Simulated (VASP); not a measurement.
# Al (Fm-3m) in VASP: notebook

Al is run at these levels: PBEsol; tasks: single point, relaxation of cell and atoms.

Everything below comes from runs of VASP 6.6.1. Logs are shortened: lines on timing, memory, paths and dates and some standing lists are left out, and cuts for length are marked.

**1. The cell of the first run**

It takes space group Fm-3m (No. 225, cubic). The conventional cell has a = 4.015 Å, b = 4.015 Å, c = 4.015 Å, α = 90.00°, β = 90.00°, γ = 90.00°. Within 3.7 Å of Al (site symmetry m-3m) lie 12 Al at 2.84 Å.

**2. Single point, PBEsol**

INCAR reads:

```
PREC     = Accurate       # precision mode
ENCUT    = 520            # plane-wave cutoff, eV
EDIFF    = 1E-6           # SCF threshold, eV
ISMEAR   = -1             # smearing method
SIGMA    = 0.05           # smearing width, eV
LREAL    = F              # projectors in reciprocal space
LASPH    = T              # aspherical terms in the spheres
NELM     = 100            # most SCF steps
ALGO     = Normal         # electronic algorithm
ISIF     = 2              # what is computed and relaxed
LWAVE    = F              # write WAVECAR
LCHARG   = F              # write CHGCAR
GGA      = PS             # functional
NBANDS   = 8              # bands
```

KPOINTS reads:

```
regular mesh
0
Gamma
  17 17 17
```

POSCAR reads:

```
Al
1.0
    0.0000000000      2.0073074371      2.0073074371
    2.0073074371      0.0000000000      2.0073074371
    2.0073074371      2.0073074371      0.0000000000
Al
1
Direct
    0.0000000000      0.0000000000      0.0000000000
```

Potentials or basis: VASP PAW PBE potentials, release 64 (Al).

Command:

```sh
> cat potpaw_PBE.64/Al/POTCAR > POTCAR
> mpirun -np 1 vasp_std > vasp.out
```

OUTCAR:

```text
PREC = Accurate
   ENCUT = 520
   EDIFF = 1E-6
   ISMEAR = -1
   LREAL = F
   LASPH = T
   NELM = 100
   ISIF = 2
   GGA = PS

 ion  position               nearest neighbor table
   1  0.000  0.000  0.000-

  LATTYP: Found a face centered cubic cell.
 ALAT       =     4.0146148742

  Lattice vectors:

 A1 = (   0.0000000000,   2.0073074371,   2.0073074371)
 A2 = (   2.0073074371,   0.0000000000,   2.0073074371)
 A3 = (   2.0073074371,   2.0073074371,   0.0000000000)

Analysis of symmetry for initial positions (statically):
=====================================================================
 Subroutine PRICEL returns:
 Original cell was already a primitive cell.

 Routine SETGRP: Setting up the symmetry group for a
 face centered cubic supercell.

 Subroutine GETGRP returns: Found 48 space group operations
 (whereof 48 operations were pure point group operations)
 out of a pool of 48 trial point group operations.

The static configuration has the point symmetry O_h .

Analysis of symmetry for dynamics (positions and initial velocities):
=====================================================================
 Subroutine PRICEL returns:
 Original cell was already a primitive cell.

 Routine SETGRP: Setting up the symmetry group for a
 face centered cubic supercell.

 Subroutine GETGRP returns: Found 48 space group operations
 (whereof 48 operations were pure point group operations)
 out of a pool of 48 trial point group operations.

The dynamic configuration has the point symmetry O_h .

 Subroutine INISYM returns: Found 48 space group operations
 (whereof 48 operations are pure point group operations),
 and found     1 'primitive' translations

----------------------------------------------------------------------------------------

                                     Primitive cell

  volume of cell :      16.1760

  direct lattice vectors                    reciprocal lattice vectors
     0.000000000  2.007307437  2.007307437    -0.249089896  0.249089896  0.249089896
     2.007307437  0.000000000  2.007307437     0.249089896 -0.249089896  0.249089896
     2.007307437  2.007307437  0.000000000     0.249089896  0.249089896 -0.249089896

  length of vectors
     2.838761401  2.838761401  2.838761401     0.431436355  0.431436355  0.431436355

  position of ions in fractional coordinates (direct lattice)
     0.000000000  0.000000000  0.000000000

  ion indices of the primitive-cell ions
   primitive index   ion index
                 1           1

----------------------------------------------------------------------------------------

 KPOINTS: regular mesh

Automatic generation of k-mesh.
 Grid dimensions read from file:
 generate k-points for:   17   17   17

 Generating k-lattice:

  Cartesian coordinates                     Fractional coordinates (reciprocal lattice)
    -0.014652347  0.014652347  0.014652347     0.058823529  0.000000000  0.000000000
     0.014652347 -0.014652347  0.014652347     0.000000000  0.058823529  0.000000000
     0.014652347  0.014652347 -0.014652347     0.000000000  0.000000000  0.058823529

  Length of vectors
     0.025378609  0.025378609  0.025378609

  Shift w.r.t. Gamma in fractional coordinates (k-lattice)
     0.000000000  0.000000000  0.000000000

 Subroutine IBZKPT returns following result:
 ===========================================

 Found    165 irreducible k-points:

 Following reciprocal coordinates:
            Coordinates               Weight
  0.000000  0.000000  0.000000      1.000000
  0.058824  0.000000  0.000000      8.000000
  0.117647  0.000000  0.000000      8.000000
  0.176471  0.000000  0.000000      8.000000
  0.235294  0.000000  0.000000      8.000000
  0.294118  0.000000  0.000000      8.000000
[... 16 lines left out ...]
 -0.176471  0.058824  0.000000     24.000000
 -0.117647  0.058824  0.000000     24.000000
 [... further k-points ...]
   k-points           NKPTS =    165   k-points in BZ     NKDIM =    165   number of bands    NBANDS=      8
   number of dos      NEDOS =    301   number of ions     NIONS =      1
   total plane-waves  NPLWV =  13824
   dimension x,y,z NGX =    24 NGY =   24 NGZ =   24
   dimension x,y,z NGXF=    48 NGYF=   48 NGZF=   48
   ions per type =               1
   NGX,Y,Z   is equivalent  to a cutoff of  14.06, 14.06, 14.06 a.u.
   NGXF,Y,Z  is equivalent  to a cutoff of  28.11, 28.11, 28.11 a.u.
 SYSTEM =  unknown system
   PREC   = accura    normal or accurate (medium, high low for compatibility)
   ISTART =      0    job   : 0-new  1-cont  2-samecut
   ICHARG =      2    charge: 1-file 2-atom 10-const
   ISPIN  =      1    spin polarized calculation?
   LNONCOLLINEAR =      F non collinear calculations
   LSORBIT =      F    spin-orbit coupling
   LASPH  =      T    aspherical Exc in radial PAW
   ENCUT  =  520.0 eV  38.22 Ry    6.18 a.u.   5.28  5.28  5.28*2*pi/ulx,y,z
   NELM   =    100;   NELMIN=  2; NELMDL= -5     # of ELM steps
   EDIFF  = 0.1E-05   stopping-criterion for ELM
   LREAL  =      F    real-space projection
   EDIFFG = 0.1E-04   stopping-criterion for IOM
   NSW    =      0    number of steps for IOM
   IBRION =     -1    ionic relax: 0-MD 1-quasi-New 2-CG
   NFREE  =      0    steps in history (QN), initial steepest desc. (CG)
   ISIF   =      2    stress and relaxation
   ISYM   =      2    0-nonsym 1-usesym 2-fastsym
   POTIM  = 0.5000    time-step for ionic-motion
   TEBEG  =    0.0;   TEEND  =   0.0 temperature during run
   PSTRESS=    0.0 pullay stress
   NELECT =       3.0000    total number of electrons
   NUPDOWN=      -1.0000    fix difference up-down
   EMIN   =  10.00;   EMAX   =-10.00  energy-range for DOS
   EFERMI =   0.00;   METHOD = LEGACY
   ISMEAR =    -1;   SIGMA  =   0.05  broadening in eV -4-tet -1-fermi 0-gaus
   EFERMI_NEDOS =   21; number of points for ismear=-14 and -15
   IALGO  =     38    algorithm
   IMIX   =      4    mixing-type and parameters
     AMIX     =   0.40;   BMIX     =  1.00
     AMIX_MAG =   1.60;   BMIX_MAG =  1.00
  volume/ion in A,a.u.               =      16.18       109.16
  Fermi-wavevector in a.u.,A,eV,Ry     =   0.933594  1.764237 11.858806  0.871598
  Thomas-Fermi vector in A             =   2.060312
   LORBIT       =      0    0 simple, 1 ext, 2 COOP (PROOUT), +10 PAW based schemes
   GGA     = PS    functional components
   LHFCALC =     F    Hartree Fock is set to
   AEXX    =    0.0000 exact exchange contribution
   IVDW    =     0    specifies the selected vdW correction
   LEPSILON=     F    determine dielectric tensor
   LRPA    =     F    only Hartree local field effects (RPA)
 non-spin polarized calculation
  energy-cutoff  :      520.00
  volume of cell :       16.18
 maximum number of plane-waves:       448
 NGX is ok and might be reduce to    24

 number of electron       3.0000000 magnetization

 Free energy of the ion-electron system (eV)
  ---------------------------------------------------
  ext. energy  EPLUGINS =         0.00000000
  ---------------------------------------------------
  free energy    TOTEN  =        -4.09611157 eV

  energy without entropy =       -4.09244793  energy(sigma->0) =       -4.09427975

 E-fermi :   8.1613     XC(G=0): -10.3292

 val. band max:        8.1570556869   @ k =  -0.3529   0.3529   0.0000
 cond. band min:       8.1681468353   @ k =  -0.4706   0.2941   0.1176
 fundamental gap:      0.0110911484
 Fermi energy:         8.1612612842

 k-point     1 :       0.0000    0.0000    0.0000
  band No.  band energies     occupation
      1      -3.1094      2.00000
      2      20.8631      0.00000
      3      20.8631      0.00000
      4      20.8631      0.00000
      5      22.5055      0.00000
      6      22.5055      0.00000
      7      22.5055      0.00000
      8      24.7878      0.00000

 k-point     2 :       0.0588    0.0000    0.0000
  band No.  band energies     occupation
      1      -3.0141      2.00000
      2      19.2357      0.00000
      3      20.5418      0.00000
      4      20.5418      0.00000
      5      22.9759      0.00000
      6      22.9759      0.00000
      7      23.0705      0.00000
      8      25.7833      0.00000

 k-point     3 :       0.1176    0.0000    0.0000
  band No.  band energies     occupation
      1      -2.7287      2.00000
      2      16.8567      0.00000
      3      20.0146      0.00000
      4      20.0146      0.00000
      5      23.0881      0.00000
      6      23.9111      0.00000
      7      23.9111      0.00000
      8      26.1021      0.00000

 k-point     4 :       0.1765    0.0000    0.0000
  band No.  band energies     occupation
      1      -2.2542      2.00000
      2      14.4745      0.00000
      3      19.5637      0.00000
      4      19.5637      0.00000
      5      22.8992      0.00000
      6      24.3308      0.00000
      7      24.3308      0.00000
      8      25.6621      0.00000

 k-point     5 :       0.2353    0.0000    0.0000
  band No.  band energies     occupation
      1      -1.5927      2.00000
      2      12.1853      0.00000
      3      19.2467      0.00000
      4      19.2467      0.00000
      5      22.7234      0.00000
      6      23.3480      0.00000
      7      23.3480      0.00000
      8      26.8700      0.00000
[... 177 lines left out ...]
 k-point    22 :      -0.2353    0.0588    0.0000
  band No.  band energies     occupation
      1      -1.2475      2.00000
      2      11.5158      0.00000
      3      17.3800      0.00000
      4      20.4588      0.00000
      5      21.8662      0.00000
      6      23.2384      0.00000
      7      23.5090      0.00000
      8      26.2297      0.00000

 k-point    23 :      -0.1765    0.0588    0.0000
  band No.  band energies     occupation
      1      -1.9703      2.00000
      2      13.7518      0.00000
      3      17.6746      0.00000
      4      20.6973      0.00000
      5      22.9773      0.00000
      6      23.4514      0.00000
      7      24.5235      0.00000
      8      24.8447      0.00000

 k-point    24 :      -0.1176    0.0588    0.0000
  band No.  band energies     occupation
      1      -2.5070      2.00000
      2      16.0687      0.00000
      3      18.1419      0.00000
      4      21.0136      0.00000
      5      23.2329      0.00000
      6      23.5776      0.00000
      7      24.6764      0.00000
      8      24.9590      0.00000

 [... further k-points ...]

------------------------ aborting loop because EDIFF is reached ----------------------------------------

  FORCE on cell =-STRESS in cart. coord.  units (eV):
  Direction    XX          YY          ZZ          XY          YZ          ZX
  --------------------------------------------------------------------------------------
  -------------------------------------------------------------------------------------
  Total        0.0050987      0.0050987      0.0050987      0.0000000      0.0000000      0.0000000
  in kB        0.5050072      0.5050072      0.5050072      0.0000000      0.0000000      0.0000000
  external PRESSURE =       0.5050072 kB  Pullay stress =       0.0000000 kB

 VOLUME and BASIS-vectors are now :
 -----------------------------------------------------------------------------
  energy-cutoff  :      520.00
  volume of cell :       16.18
      direct lattice vectors                 reciprocal lattice vectors
     0.000000000  2.007307437  2.007307437    -0.249089896  0.249089896  0.249089896
     2.007307437  0.000000000  2.007307437     0.249089896 -0.249089896  0.249089896
     2.007307437  2.007307437  0.000000000     0.249089896  0.249089896 -0.249089896

 POSITION                                       TOTAL-FORCE (eV/Angst)
 -----------------------------------------------------------------------------------
      0.00000      0.00000      0.00000         0.000000      0.000000      0.000000
 -----------------------------------------------------------------------------------
    total drift:                                0.000000     -0.000000     -0.000000

  FREE ENERGIE OF THE ION-ELECTRON SYSTEM (eV)
  ---------------------------------------------------
  free  energy   TOTEN  =        -4.0961115716 eV

  energy  without entropy=       -4.0924479300  energy(sigma->0) =       -4.09427975
```

It took 26 s on 1 thread of Oxide Virtual Turin-like, shared host; peak memory 0.11 GiB.

Results:

| Item | Value |
| --- | --- |
| Free energy | -4.0961 eV |
| Pressure | 0.1 GPa |
| Band gap on the k mesh | zero (an odd number of electrons rules out a gap without spin polarisation) |

Caveat: the PAW data sets were made with another functional, which shifts forces and pressure a little.

**3. Relaxation of cell and atoms, PBEsol**

This run uses another cell than the first one, of 16.60 Å³/atom.

INCAR reads:

```
PREC = Accurate ; ENCUT = 600
EDIFF = 1E-6 ; ISMEAR = -1
SIGMA = 0.05 ; LREAL = False
LASPH = True ; NELM = 60
ALGO = Normal ; ISIF = 3
LWAVE = False ; LCHARG = False
GGA = PS ; IBRION = 2
NSW = 80 ; EDIFFG = -0.02
```

KPOINTS reads:

```
Automatic mesh
0
Gamma
  17 17 17
```

POSCAR reads:

```
Al
1.0
    0.0000000000      2.0248050000      2.0248050000
    2.0248050000      0.0000000000      2.0248050000
    2.0248050000      2.0248050000      0.0000000000
Al
1
Direct
    0.0000000000      0.0000000000      0.0000000000
```

Potentials or basis: VASP PAW PBE potentials, release 64 (Al).

Command:

```sh
> cat potpaw_PBE.64/Al/POTCAR > POTCAR
> mpirun -np 1 vasp_std > vasp.out
```

It took 26 s on 1 thread of Oxide Virtual Turin-like, shared host; peak memory 0.11 GiB.

The run converged. Its results:

| Quantity | Value |
| --- | --- |
| Free energy | -4.0962 eV |
| Relaxed volume | 16.19 Å³/atom |
| Relaxed cell | a = 2.839 Å, b = 2.839 Å, c = 2.839 Å, α = 60.00°, β = 60.00°, γ = 60.00° |
| Space group after relaxing (to 0.1 Å) | Fm-3m (No. 225) |
| Energy gained by relaxing | 2.6 meV/atom |
| Ionic steps | 3 |
| Pressure after relaxing | 0.0 GPa |
| Band gap on the k mesh | zero (an odd number of electrons rules out a gap without spin polarisation) |

The path:
| step | energy change (eV) | largest force (eV/Å) | pressure (GPa) | volume (Å³) |
| --- | --- | --- | --- | --- |
| 1 | 0.0000 | 0.0000 | -1.98 | 16.60 |
| 2 | -0.0026 | 0.0000 | 0.37 | 16.12 |
| 3 | -0.0026 | 0.0000 | 0.00 | 16.19 |

Final structure:
```
Al
1.0
     0.00000    2.00771    2.00771
     2.00771    0.00000    2.00771
     2.00771    2.00771    0.00000
Al
1
Direct
  0.00000 0.00000 0.00000
```

Levels at points of the mesh, in eV from the Fermi level:
| k point | band 1 | band 2 | band 3 | band 4 |
| --- | --- | --- | --- | --- |
| (0.00, 0.00, 0.00) | -11.27 | 12.70 | 12.70 | 12.70 |

Caveat: the PAW data sets were made with another functional, which shifts forces and pressure a little.
